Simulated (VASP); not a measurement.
**NaTi2: single point with PBE**

Crystal: NaTi2.

```
Na Ti
1.0
    -3.54569    0.05547    3.63065
    -0.10096    3.80852    3.58516
    -3.48341    3.79174    0.11774
Na Ti
1 2
Direct
  0.37157 0.25195 0.62250
  0.77031 0.63149 0.01396
  0.98053 0.86558 0.26790
```

```json
{
 "Program": "VASP 6.6.1",
 "Task": "single point",
 "Functional": "PBE",
 "Potentials or basis": "VASP PAW PBE potentials, release 64 (Na_pv, Ti_sv)",
 "Cutoff": "500 eV",
 "k mesh": "2 × 2 × 2, shifted",
 "Occupations": "fermi-dirac, width 0.15 eV",
 "Spin": "collinear spin",
 "Starting moments": "[0.0, 2.0, 2.0] μB",
 "Dipole correction": "no",
 "Further INCAR settings": "ALGO = Normal; EDIFF = 1e-06; NBANDS = 26"
}
```

* Pressure: -0.8 GPa
* Largest force: 0.415 eV/Å
* Net moment: 4.85 μB per cell
* Site moments: Na +0.01; Ti +1.67 μB
* Valence electrons inside the program's atomic spheres: Na 6.15; Ti 10.11, 10.12

Forces on the atoms (eV/Å):
```
Na  -0.120 -0.024 -0.221
Ti  -0.098 -0.195 -0.057
Ti   0.217  0.219  0.278
```

Stress tensor (GPa, compression positive):
```
 0.00  2.50  3.41
 2.50 -1.27 -1.87
 3.41 -1.87 -1.09
```

Levels at points of the mesh, in eV from the Fermi level:
Spin up:
| k point | band 14 | band 15 | band 16 | band 17 | band 18 | band 19 | band 20 | band 21 | band 22 | band 23 |
| --- | --- | --- | --- | --- | --- | --- | --- | --- | --- | --- |
| (0.25, 0.25, 0.25) | -0.94 | -0.92 | -0.63 | -0.52 | -0.47 | 0.27 | 0.36 | 1.18 | 1.26 | 2.42 |
Spin down:
```csv
k point,band 10,band 11,band 12,band 13,band 14,band 15,band 16,band 17
"(0.25, 0.25, 0.25)",-23.89,-23.85,-3.11,0.31,0.48,0.56,0.83,0.93
```

It took 48 s on 1 thread of Intel Xeon 8481C, on a shared host, peak memory 0.27 GiB.

Caveat: the k points lie up to 0.77 Å⁻¹ apart.
